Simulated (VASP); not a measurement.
Input of a VASP 6.6.1 run:

File INCAR:

```
  ALGO = Normal
  EDIFF = 1E-6
  ENCUT = 500
  GGA = PE
  GGA_COMPAT = False
  ISIF = 2
  ISMEAR = 0
  LASPH = True
  LCHARG = False
  LREAL = False
  LWAVE = False
  NBANDS = 21
  NELM = 120
  PREC = Accurate
  SIGMA = 0.15
```

KPOINTS

```
k-points
0
Gamma
  2 2 3
```

File POSCAR:

```
Al3Si2I
1.0
    5.6132262432      0.0000000000      0.0000000000
    0.0000000000      5.6132262432      0.0000000000
    0.0000000000      0.0000000000      5.1902704937
Al Si I
3 2 1
Direct
    0.5000000000      0.0000000000      0.5000000000
    0.0000000000      0.5000000000      0.5000000000
    0.0000000000      0.0000000000      0.0000000000
    0.5000000000      0.5000000000      0.0000000000
    0.0000000000      0.0000000000      0.5000000000
    0.5000000000      0.5000000000      0.5000000000
```

Potentials or basis: VASP PAW PBE potentials, release 64 (Al, Si, I).

Launch:

```sh
$ cat potpaw_PBE.64/Al/POTCAR potpaw_PBE.64/Si/POTCAR potpaw_PBE.64/I/POTCAR > POTCAR
$ mpirun -np 1 vasp_std > vasp.out
```

Estimate the pressure.

0.5 GPa.

Estimate the band gap on the k mesh.

zero (bands 12 and 13 overlap by 1.95 eV).

Stress tensor (GPa, compression positive):
```
 0.78  0.00  0.00
 0.00  0.78  0.00
 0.00  0.00 -0.20
```

Caveat: the k points lie up to 0.56 Å⁻¹ apart, too coarse for converged energies and pressures of a metal; spin-orbit coupling is left out, which moves the levels of the heavy elements.

Cost: the PBE single point behind this (6 atoms in its input) needed 33 s (wall time) on one MPI rank of Intel Xeon 8481C. The host was shared with other jobs, which can slow a run.
